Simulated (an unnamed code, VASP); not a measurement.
# One calculation of Co, two programs

```xyz
6
Lattice="0.0000 3.2457 3.2457 3.2457 0.0000 3.2457 3.2457 3.2457 0.0000" Properties=species:S:1:pos:R:3 pbc="T T T"
Co    1.6229    1.6229    1.6229
Co    0.0000    0.0000    0.0000
Co    2.4343    2.4343    4.0572
Co    2.4343    4.0572    2.4343
Co    4.0572    2.4343    2.4343
Co    4.0572    4.0572    4.0572
```

Alike in both runs: task single point; functional PBEsol; k mesh 6 × 6 × 6; collinear spin.

|  | VASP | unnamed code |
| --- | --- | --- |
| version | VASP 6.6.1 | unnamed code |
| potentials or method | VASP PAW PBE potentials, release 64 (Co), cutoff 520 eV | plane waves, PAW |
| occupations | fermi-dirac, width 0.1 eV | fermi-dirac |
| valence electrons in the cell | 54 | 102 |

The unnamed code gave:

| Property | Result |
| --- | --- |
| pressure (GPa) | -7.4 |
| net moment per atom (μB) | 1.71 |
| size of the moment on the site where the two differ most (μB) | 1.74 |

Q: Which values does VASP return?

A: Pressure (GPa): -8.3; net moment per atom (μB): 1.68; size of the moment on the site where the two differ most (μB): 1.66.

VASP's potentials were made for PBE, not for PBEsol. Site moments also hang on the region over which each program counts them. VASP's potentials hold 54 valence electrons a cell and the unnamed code's 102, so a difference there can come from the potentials and not from the codes.
